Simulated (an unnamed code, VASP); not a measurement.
## One calculation of MoSeS, two programs

```
Se Mo S
1.0
     3.22492    0.00000    0.00000
    -1.61246    2.79286    0.00000
     0.00000    0.00000   24.52000
Se Mo S
1 1 1
Direct
  0.33333 0.66667 0.55512
  0.66667 0.33333 0.62385
  0.33333 0.66667 0.68540
```

Alike in both runs: task single point; functional PBEsol; dispersion D3(BJ); k mesh 12 × 12 × 1; occupations gaussian, width 0.04 eV; no spin polarisation.

```csv
,VASP,unnamed code
version,VASP 6.6.1,unnamed code
potentials or method,"VASP PAW PBE potentials, release 64 (Se, Mo_sv, S), cutoff 400 eV","scalar-relativistic, plane waves, PAW"
valence electrons in the cell,26,36
```

The unnamed code gave:

- gap on the k mesh at the Fermi level (eV): 1.57
- least direct gap on the mesh (eV): 1.62
- rms of the force components (eV/Å): 0.038

Task: Which values does VASP return?

Result: gap on the k mesh at the Fermi level (eV): 1.58; least direct gap on the mesh (eV): 1.62; rms of the force components (eV/Å): 0.040.

VASP's potentials were made for PBE, not for PBEsol, and the unnamed code warns of the same on its side. Atom by atom the forces differ by 0.022 eV/Å (rms over components). VASP's potentials hold 26 valence electrons a cell and the unnamed code's 36, so a difference there can come from the potentials and not from the codes.

How long it took:

|  | VASP | unnamed code |
| --- | --- | --- |
| wall time | not given | 7 s |
| run on | 1 core | 2 threads |
| processor | AMD EPYC 7R43 (Zen 3) | Intel Xeon Platinum 8259CL (Skylake/Cascade Lake) |
| launch command | `mpirun -np 1 vasp_std > vasp.out` | `dft run input.yaml --threads 2 --pin off --max-ram 5120MiB --backend cpu --events-out ev --progress --plain --runs-dir out` |

Each run was timed once on a shared host, so it is rough. A run may also have computed things that aren't shown. The unnamed code was a development build.
